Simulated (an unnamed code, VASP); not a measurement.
# BC6 in VASP and in the unnamed code

File INCAR:

```
SYSTEM = BC6
  PREC = Accurate
  ENCUT = 520
  EDIFF = 1E-6
  ISMEAR = 0
  SIGMA = 0.1
  LREAL = .FALSE.
  LASPH = .TRUE.
  NELM = 100
  ALGO = Normal
  ISIF = 2
  LWAVE = .FALSE.
  LCHARG = .FALSE.
  GGA = PE
  NBANDS = 40
```

File KPOINTS:

```
regular mesh
0
G
  7 8 7
  0 0 0
```

The input POSCAR:

```
BC6
1.0
    5.0759140000      0.1241730000      0.1477230000
    0.0796310000      4.0246490000     -0.2843720000
    0.1308390000     -0.2503960000      5.0537940000
C B
12 2
Direct
    0.4276037321      0.9925521526      0.4127598361
    0.5466653934      0.1804134916      0.9244879849
    0.6826886692      0.5442942807      0.5977026552
    0.1099040016      0.6012287505      0.2358550608
    0.9379221533      0.9371259574      0.3720410123
    0.1651603632      0.6061323369      0.7319894307
    0.8962948586      0.4662310722      0.7523830880
    0.6855928732      0.8175987713      0.4566052543
    0.1907342245      0.7904049874      0.4850446248
    0.3978892836      0.0027820926      0.1048934109
    0.8069959078      0.2725557344      0.9556964125
    0.2300449032      0.7517902234      0.0077603060
    0.4414775253      0.3229316177      0.6592985236
    0.9785435906      0.2414292870      0.1937166660
```

Input for the unnamed code:

```yaml
crystal:
  lattice:
    - [5.075914, 0.124173, 0.147723]
    - [0.079631, 4.024649, -0.284372]
    - [0.130839, -0.250396, 5.053794]
  atoms:
    - { symbol: C, position: [0.4276037321, 0.9925521526, 0.4127598361] }
    - { symbol: C, position: [0.5466653934, 0.1804134916, 0.9244879849] }
    - { symbol: C, position: [0.6826886692, 0.5442942807, 0.5977026552] }
    - { symbol: C, position: [0.1099040016, 0.6012287505, 0.2358550608] }
    - { symbol: C, position: [0.9379221533, 0.9371259574, 0.3720410123] }
    - { symbol: C, position: [0.1651603632, 0.6061323369, 0.7319894307] }
    - { symbol: C, position: [0.8962948586, 0.4662310722, 0.752383088] }
    - { symbol: C, position: [0.6855928732, 0.8175987713, 0.4566052543] }
    - { symbol: C, position: [0.1907342245, 0.7904049874, 0.4850446248] }
    - { symbol: C, position: [0.3978892836, 0.0027820926, 0.1048934109] }
    - { symbol: C, position: [0.8069959078, 0.2725557344, 0.9556964125] }
    - { symbol: C, position: [0.2300449032, 0.7517902234, 0.007760306] }
    - { symbol: B, position: [0.4414775253, 0.3229316177, 0.6592985236] }
    - { symbol: B, position: [0.9785435906, 0.241429287, 0.193716666] }
basis:
  ecutwfc: 420
kpoints:
  mp_grid: { grid: [7, 8, 7] }
hamiltonian:
  xc: pbe
scf:
  occupations: { method: gaussian, width: 0.1 }
  n_extra_bands: 8
output:
  forces: true
  stress: true
  eigenvalues: true
  populations: true
  dos:
    method: { smearing: { sigma: 0.1, scheme: gaussian } }
    projected: true
    de: 0.02
  write_density: true
  write_potential: true
  elf: true
  volumetric_format: npy
```

Alike in both runs: task single point; functional PBE; k mesh 7 × 8 × 7; occupations gaussian, width 0.1 eV; no spin polarisation.

```csv
,VASP,unnamed code
version,VASP 6.6.1,unnamed code
potentials or method,"VASP PAW PBE potentials, release 64 (C, B)","scalar-relativistic, plane waves, PAW"
plane-wave cutoff (eV),520,420
valence electrons in the cell,54,54
```

|  | VASP | unnamed code | unnamed code less VASP |
| --- | --- | --- | --- |
| gap on the k mesh at the Fermi level (eV) | none | none | - |
| rms of the force components (eV/Å) | 0.039 | 0.032 | -0.0078 |

Atom by atom the forces differ by 0.021 eV/Å (rms over components). A gap of «none» marks a metal or a gap that the smearing closes. With one functional, cell and mesh, what is left measures potentials, basis and numerics.

Time and hardware:

|  | VASP | unnamed code |
| --- | --- | --- |
| wall time | not given | 62 s |
| run on | 1 core | 2 threads |
| processor | Intel Xeon 6975P-C (Granite Rapids) | Arm Neoverse V1 |
| launch command | `mpirun -np 1 vasp_std > vasp.out` | `dft run input.yaml --threads 2 --pin off --max-ram 5120MiB --backend cpu --events-out ev --progress --plain --runs-dir out` |

Each run was timed once on a shared host, so it is rough. A run may also have computed things that aren't shown. The unnamed code was a development build.
